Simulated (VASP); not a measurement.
Wanted: the native input for a VASP 6.6.1 run.

- Task: single point
- Functional: PBE
- Potentials or basis: VASP PAW PBE potentials, release 64 (Mg)
- Cutoff: 520 eV
- k mesh: 13 × 13 × 13
- Occupations: fermi-dirac, width 0.05 eV
- Spin: no spin polarisation
- Dipole correction: no
- Further INCAR settings: ALGO = Normal; EDIFF = 1e-06; NBANDS = 7

The structure of Mg lies in POSCAR:

```
Mg
1.0
   -1.7798342930      1.7798342930      1.7798342930
    1.7798342930     -1.7798342930      1.7798342930
    1.7798342930      1.7798342930     -1.7798342930
Mg
1
Direct
    0.0000000000      0.0000000000      0.0000000000
```

This cell differs from its parent crystal: volume scaled by 0.98.

One way to write it, as run:

INCAR

```
ALGO = Normal ; EDIFF = 1E-6
ENCUT = 520 ; GGA = PE
ISIF = 2 ; ISMEAR = -1
LASPH = True ; LCHARG = False
LREAL = False ; LWAVE = False
NBANDS = 7 ; NELM = 80
PREC = Accurate ; SIGMA = 0.05
```

KPOINTS

```
k-points
0
Gamma
  13 13 13
```

Potentials or basis: VASP PAW PBE potentials, release 64 (Mg).

Launch:

```sh
$ cat potpaw_PBE.64/Mg/POTCAR > POTCAR
$ mpirun -np 1 vasp_std > vasp.out
```

It gave:

```json
{"Pressure": "0.6 GPa", "Band gap on the k mesh": "zero (band 1 reaches 5.28 eV, above the bottom of band 2 at 1.94 eV)"}
```

Wall time 12 s on 1 thread of Intel Xeon 8259CL, on a shared host, peak memory 0.14 GiB.
